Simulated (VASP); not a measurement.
A run of VASP 6.6.1 is set up as follows.

Contents of INCAR:

```
SYSTEM = EuO
  PREC = Accurate
  ENCUT = 600
  EDIFF = 1E-7
  ISMEAR = 0
  SIGMA = 0.1
  LREAL = .FALSE.
  LASPH = .TRUE.
  NELM = 200
  ALGO = Normal
  ISIF = 3
  LWAVE = .FALSE.
  LCHARG = .FALSE.
  ISPIN = 2
  MAGMOM = 7.24 0
  LORBIT = 11
  LMAXMIX = 6
  GGA = PE
  IBRION = 2
  NSW = 50
  EDIFFG = -0.003
  GGA_COMPAT = .FALSE.
  NELMIN = 4
```

The input KPOINTS:

```
Automatic mesh
0
G
  14 14 14
  0 0 0
```

Contents of POSCAR:

```
EuO
1.0
    0.0000000000      2.5407312417      2.5407312417
    2.5407312417      0.0000000000      2.5407312417
    2.5407312417      2.5407312417      0.0000000000
Eu O
1 1
Direct
    0.0000000000      0.0000000000      0.0000000000
    0.5000000000      0.5000000000      0.5000000000
```

Potentials or basis: VASP PAW PBE potentials, release 64 (Eu, O).

The run is started by

```sh
$ cat potpaw_PBE.64/Eu/POTCAR potpaw_PBE.64/O/POTCAR > POTCAR
$ mpirun -np 1 vasp_std > vasp.out
```

(1) What does it give for the relaxed volume?

(2) What does it give for the space group after relaxing (to 0.05 Å)?

(3) Predict the net moment.

Results:

(1) 16.15 Å³/atom.

(2) Fm-3m (No. 225).

(3) 6.94 μB per cell.

Caveat: a cell with one magnetic atom can't hold antiferromagnetic order, which such compounds often take; without U or exact exchange the f levels are misplaced, which can close gaps and shift moments and volumes.

Time and hardware: the PBE cell relaxation behind this (2 atoms in its input) took 5.3 min on one MPI rank of Intel Xeon 6975P-C (Granite Rapids). The host was shared with other jobs, which can slow a run.
